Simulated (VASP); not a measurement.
# WC (P-6m2) in VASP: further runs

Aim: see how the results for WC move with the level of theory and the settings. Levels: PBE, LDA. Tasks: single point.

Program: VASP 6.6.1. These are calculated values, not measurements. Logs are shortened: lines on timing, memory, paths and dates and some standing lists are left out, and cuts for length are marked.

### Step 1. The cell of the first run

The structure is hexagonal, space group P-6m2 (No. 187). Conventional cell: a = 2.922 Å, b = 2.922 Å, c = 2.847 Å, α = 90.00°, β = 90.00°, γ = 120.00°. Within 3.0 Å of W (site symmetry -6m2) lie 6 C at 2.21 Å and 8 W at 2.85 to 2.92 Å. Within 3.0 Å of C (site symmetry -6m2) lie 6 W at 2.21 Å and 8 C at 2.85 to 2.92 Å.

### Step 2. Single point, PBE

File INCAR:

```
  PREC = Accurate
  ENCUT = 600
  EDIFF = 1E-6
  ISMEAR = 1
  SIGMA = 0.05
  LREAL = False
  LASPH = True
  NELM = 120
  ALGO = Normal
  ISIF = 2
  LWAVE = False
  LCHARG = True
  GGA = PE
  LELF = True
  LVHAR = True
  NBANDS = 16
  GGA_COMPAT = False
```

File KPOINTS:

```
regular mesh
0
Gamma
  11 11 10
```

File POSCAR:

```
WC
1.0
    2.9220106898      0.0000000000      0.0000000000
   -1.4610053449      2.5305354875      0.0000000000
    0.0000000000      0.0000000000      2.8471887326
W C
1 1
Direct
    0.0000000000      0.0000000000      0.0000000000
    0.6666666667      0.3333333333      0.5000000000
```

Potentials or basis: VASP PAW PBE potentials, release 64 (W_sv, C).

On the command line:

```
> cat potpaw_PBE.64/W_sv/POTCAR potpaw_PBE.64/C/POTCAR > POTCAR
> mpirun -np 1 vasp_std > vasp.out
```

OUTCAR:

```text
PREC = Accurate
   ENCUT = 600
   EDIFF = 1E-6
   ISMEAR = 1
   LREAL = False
   LASPH = True
   NELM = 120
   ISIF = 2
   GGA = PE

 ion  position               nearest neighbor table
   1  0.000  0.000  0.000-   2 2.21   2 2.21   2 2.21   2 2.21   2 2.21   2 2.21
   2  0.667  0.333  0.500-   1 2.21   1 2.21   1 2.21   1 2.21   1 2.21   1 2.21

  LATTYP: Found a hexagonal cell.
 ALAT       =     2.9220106898
 C/A-ratio  =     0.9743936744

  Lattice vectors:

 A1 = (   2.9220106898,   0.0000000000,   0.0000000000)
 A2 = (  -1.4610053449,   2.5305354875,   0.0000000000)
 A3 = (   0.0000000000,   0.0000000000,   2.8471887326)

Analysis of symmetry for initial positions (statically):
=====================================================================
 Subroutine PRICEL returns:
 Original cell was already a primitive cell.

 Routine SETGRP: Setting up the symmetry group for a
 hexagonal supercell.

 Subroutine GETGRP returns: Found 12 space group operations
 (whereof 12 operations were pure point group operations)
 out of a pool of 24 trial point group operations.

The static configuration has the point symmetry D_3h.

Analysis of symmetry for dynamics (positions and initial velocities):
=====================================================================
 Subroutine PRICEL returns:
 Original cell was already a primitive cell.

 Routine SETGRP: Setting up the symmetry group for a
 hexagonal supercell.

 Subroutine GETGRP returns: Found 12 space group operations
 (whereof 12 operations were pure point group operations)
 out of a pool of 24 trial point group operations.

The dynamic configuration has the point symmetry D_3h.

 Subroutine INISYM returns: Found 12 space group operations
 (whereof 12 operations are pure point group operations),
 and found     1 'primitive' translations

----------------------------------------------------------------------------------------

                                     Primitive cell

  volume of cell :      21.0528

  direct lattice vectors                    reciprocal lattice vectors
     2.922010690  0.000000000  0.000000000     0.342230096  0.197586638  0.000000000
    -1.461005345  2.530535487  0.000000000     0.000000000  0.395173277  0.000000000
     0.000000000  0.000000000  2.847188733     0.000000000  0.000000000  0.351223643

  length of vectors
     2.922010690  2.922010690  2.847188733     0.395173277  0.395173277  0.351223643

  position of ions in fractional coordinates (direct lattice)
     0.000000000  0.000000000  0.000000000
     0.666666667  0.333333333  0.500000000

  ion indices of the primitive-cell ions
   primitive index   ion index
                 1           1
                 2           2

----------------------------------------------------------------------------------------

 KPOINTS: regular mesh

Automatic generation of k-mesh.
 Grid dimensions read from file:
 generate k-points for:   11   11   10

 Generating k-lattice:

  Cartesian coordinates                     Fractional coordinates (reciprocal lattice)
     0.031111827  0.017962422  0.000000000     0.090909091  0.000000000  0.000000000
     0.000000000  0.035924843  0.000000000     0.000000000  0.090909091  0.000000000
     0.000000000  0.000000000  0.035122364     0.000000000  0.000000000  0.100000000

  Length of vectors
     0.035924843  0.035924843  0.035122364

  Shift w.r.t. Gamma in fractional coordinates (k-lattice)
     0.000000000  0.000000000  0.000000000

 Subroutine IBZKPT returns following result:
 ===========================================

 Found     96 irreducible k-points:

 Following reciprocal coordinates:
            Coordinates               Weight
  0.000000  0.000000  0.000000      1.000000
  0.090909  0.000000  0.000000      6.000000
  0.181818  0.000000  0.000000      6.000000
  0.272727  0.000000  0.000000      6.000000
  0.363636  0.000000  0.000000      6.000000
  0.454545 -0.000000  0.000000      6.000000
[... 16 lines left out ...]
  0.090909  0.090909  0.100000     12.000000
  0.181818  0.090909  0.100000     24.000000
 [... further k-points ...]
   k-points           NKPTS =     96   k-points in BZ     NKDIM =     96   number of bands    NBANDS=     16
   number of dos      NEDOS =    301   number of ions     NIONS =      2
   total plane-waves  NPLWV =  13824
   dimension x,y,z NGX =    24 NGY =   24 NGZ =   24
   dimension x,y,z NGXF=    48 NGYF=   48 NGZF=   48
   ions per type =               1   1
   NGX,Y,Z   is equivalent  to a cutoff of  13.65, 13.65, 14.01 a.u.
   NGXF,Y,Z  is equivalent  to a cutoff of  27.31, 27.31, 28.03 a.u.
 SYSTEM =  unknown system
   PREC   = accura    normal or accurate (medium, high low for compatibility)
   ISTART =      0    job   : 0-new  1-cont  2-samecut
   ICHARG =      2    charge: 1-file 2-atom 10-const
   ISPIN  =      1    spin polarized calculation?
   LNONCOLLINEAR =      F non collinear calculations
   LSORBIT =      F    spin-orbit coupling
   LASPH  =      T    aspherical Exc in radial PAW
   ENCUT  =  600.0 eV  44.10 Ry    6.64 a.u.   5.84  5.84  5.69*2*pi/ulx,y,z
   NELM   =    120;   NELMIN=  2; NELMDL= -5     # of ELM steps
   EDIFF  = 0.1E-05   stopping-criterion for ELM
   LREAL  =      F    real-space projection
   EDIFFG = 0.1E-04   stopping-criterion for IOM
   NSW    =      0    number of steps for IOM
   IBRION =     -1    ionic relax: 0-MD 1-quasi-New 2-CG
   NFREE  =      0    steps in history (QN), initial steepest desc. (CG)
   ISIF   =      2    stress and relaxation
   ISYM   =      2    0-nonsym 1-usesym 2-fastsym
   POTIM  = 0.5000    time-step for ionic-motion
   TEBEG  =    0.0;   TEEND  =   0.0 temperature during run
   PSTRESS=    0.0 pullay stress
   NELECT =      18.0000    total number of electrons
   NUPDOWN=      -1.0000    fix difference up-down
   EMIN   =  10.00;   EMAX   =-10.00  energy-range for DOS
   EFERMI =   0.00;   METHOD = LEGACY
   ISMEAR =     1;   SIGMA  =   0.05  broadening in eV -4-tet -1-fermi 0-gaus
   EFERMI_NEDOS =   21; number of points for ismear=-14 and -15
   IALGO  =     38    algorithm
   IMIX   =      4    mixing-type and parameters
     AMIX     =   0.40;   BMIX     =  1.00
     AMIX_MAG =   1.60;   BMIX_MAG =  1.00
  volume/ion in A,a.u.               =      10.53        71.04
  Fermi-wavevector in a.u.,A,eV,Ry     =   1.553801  2.936259 32.848528  2.414299
  Thomas-Fermi vector in A             =   2.657980
   LORBIT       =      0    0 simple, 1 ext, 2 COOP (PROOUT), +10 PAW based schemes
   GGA     = PE    functional components
   LHFCALC =     F    Hartree Fock is set to
   AEXX    =    0.0000 exact exchange contribution
   IVDW    =     0    specifies the selected vdW correction
   LEPSILON=     F    determine dielectric tensor
   LRPA    =     F    only Hartree local field effects (RPA)
 non-spin polarized calculation
 Methfessel and Paxton  Order N= 1 SIGMA  =   0.05
  energy-cutoff  :      600.00
  volume of cell :       21.05
 maximum number of plane-waves:       714
 NGX is ok and might be reduce to    24

 number of electron      18.0000000 magnetization

 Free energy of the ion-electron system (eV)
  ---------------------------------------------------
  ext. energy  EPLUGINS =         0.00000000
  ---------------------------------------------------
  free energy    TOTEN  =       -22.45145706 eV

  energy without entropy =      -22.45138034  energy(sigma->0) =      -22.45143148

 E-fermi :  10.9233     XC(G=0): -13.7202

 val. band max:       10.8485389778   @ k =   0.4545   0.0909   0.5000
 cond. band min:      10.9279106651   @ k =   0.2727   0.2727   0.0000
 fundamental gap:      0.0793716873
 Fermi energy:        10.9233266133

 k-point     1 :       0.0000    0.0000    0.0000
  band No.  band energies     occupation
      1     -63.1660      2.00000
      2     -27.1437      2.00000
      3     -27.0506      2.00000
      4     -27.0506      2.00000
      5      -3.4674      2.00000
      6       6.6426      2.00000
[... 8 lines left out ...]
     15      25.0865      0.00000
     16      27.4677      0.00000

 k-point     2 :       0.0909    0.0000    0.0000
  band No.  band energies     occupation
      1     -63.1618      2.00000
      2     -27.1355      2.00000
      3     -27.1147      2.00000
      4     -27.0651      2.00000
      5      -3.2559      2.00000
      6       6.6793      2.00000
[... 8 lines left out ...]
     15      24.7070      0.00000
     16      27.9131      0.00000

 k-point     3 :       0.1818    0.0000    0.0000
  band No.  band energies     occupation
      1     -63.1503      2.00000
      2     -27.2838      2.00000
      3     -27.1134      2.00000
      4     -27.1040      2.00000
      5      -2.6640      2.00000
      6       6.1142      2.00000
[... 8 lines left out ...]
     15      24.4531      0.00000
     16      29.1175      0.00000

 k-point     4 :       0.2727    0.0000    0.0000
  band No.  band energies     occupation
      1     -63.1352      2.00000
      2     -27.4991      2.00000
      3     -27.1544      2.00000
      4     -27.0843      2.00000
      5      -1.8149      2.00000
      6       5.2053      2.00000
[... 8 lines left out ...]
     15      25.0487      0.00000
     16      28.5937      0.00000
[... 324 lines left out ...]
 k-point    22 :       0.4545   -0.0000    0.1000
  band No.  band energies     occupation
      1     -63.1095      2.00000
      2     -27.7930      2.00000
      3     -27.2202      2.00000
      4     -27.1067      2.00000
      5      -0.1993      2.00000
      6       3.9252      2.00000
[... 8 lines left out ...]
     15      23.7315      0.00000
     16      28.3798      0.00000

 k-point    23 :       0.0909    0.0909    0.1000
  band No.  band energies     occupation
      1     -63.1502      2.00000
      2     -27.2223      2.00000
      3     -27.1881      2.00000
      4     -27.0894      2.00000
      5      -2.6371      2.00000
      6       6.4668      2.00000
[... 8 lines left out ...]
     15      24.3679      0.00000
     16      28.3058      0.00000

 k-point    24 :       0.1818    0.0909    0.1000
  band No.  band energies     occupation
      1     -63.1370      2.00000
      2     -27.4020      2.00000
      3     -27.1627      2.00000
      4     -27.1435      2.00000
      5      -1.9440      2.00000
      6       5.6899      2.00000
[... 8 lines left out ...]
     15      24.3307      0.00000
     16      28.5226      0.00000

 [... further k-points ...]

------------------------ aborting loop because EDIFF is reached ----------------------------------------

  FORCE on cell =-STRESS in cart. coord.  units (eV):
  Direction    XX          YY          ZZ          XY          YZ          ZX
  --------------------------------------------------------------------------------------
  -------------------------------------------------------------------------------------
  Total        0.1224877      0.1224877      0.1476789      0.0000000     -0.0000000     -0.0000000
  in kB        9.3216473      9.3216473     11.2387654      0.0000000     -0.0000000     -0.0000000
  external PRESSURE =       9.9606866 kB  Pullay stress =       0.0000000 kB

 VOLUME and BASIS-vectors are now :
 -----------------------------------------------------------------------------
  energy-cutoff  :      600.00
  volume of cell :       21.05
      direct lattice vectors                 reciprocal lattice vectors
     2.922010690  0.000000000  0.000000000     0.342230096  0.197586638  0.000000000
    -1.461005345  2.530535487  0.000000000     0.000000000  0.395173277  0.000000000
     0.000000000  0.000000000  2.847188733     0.000000000  0.000000000  0.351223643

 POSITION                                       TOTAL-FORCE (eV/Angst)
 -----------------------------------------------------------------------------------
      0.00000      0.00000      0.00000        -0.000000      0.000000      0.000000
      1.46101      0.84351      1.42359         0.000000      0.000000      0.000000
 -----------------------------------------------------------------------------------
    total drift:                                0.000000     -0.000000      0.000000

  FREE ENERGIE OF THE ION-ELECTRON SYSTEM (eV)
  ---------------------------------------------------
  free  energy   TOTEN  =       -22.4514570560 eV

  energy  without entropy=      -22.4513803399  energy(sigma->0) =      -22.45143148
```

Run time: 20 s. Hardware: 1 thread of Intel Xeon 8481C, shared host; peak memory 0.17 GiB.

Results:

```yaml
Free_energy: -22.4515 eV
Pressure: 1.0 GPa
Band_gap_on_the_k_mesh: zero (bands 9 and 10 overlap by 1.20 eV)
```

Stress tensor (GPa, compression positive):
```
0.93 0.00 0.00
0.00 0.93 0.00
0.00 0.00 1.12
```

Levels at points of the mesh, in eV from the Fermi level:
| k point | band 7 | band 8 | band 9 | band 10 | band 11 | band 12 |
| --- | --- | --- | --- | --- | --- | --- |
| (0.00, 0.00, 0.00) | -3.33 | -3.33 | 0.05 | 3.12 | 3.12 | 5.50 |
| (0.00, 0.00, 0.50) | -2.04 | -2.04 | -0.62 | -0.62 | 3.58 | 4.43 |

Caveat: spin-orbit coupling is left out, which moves the levels of the heavy elements.

(Continued in part 2 of 2.)

The gap in the log of VASP goes by the Fermi energy; the results here count the filled bands.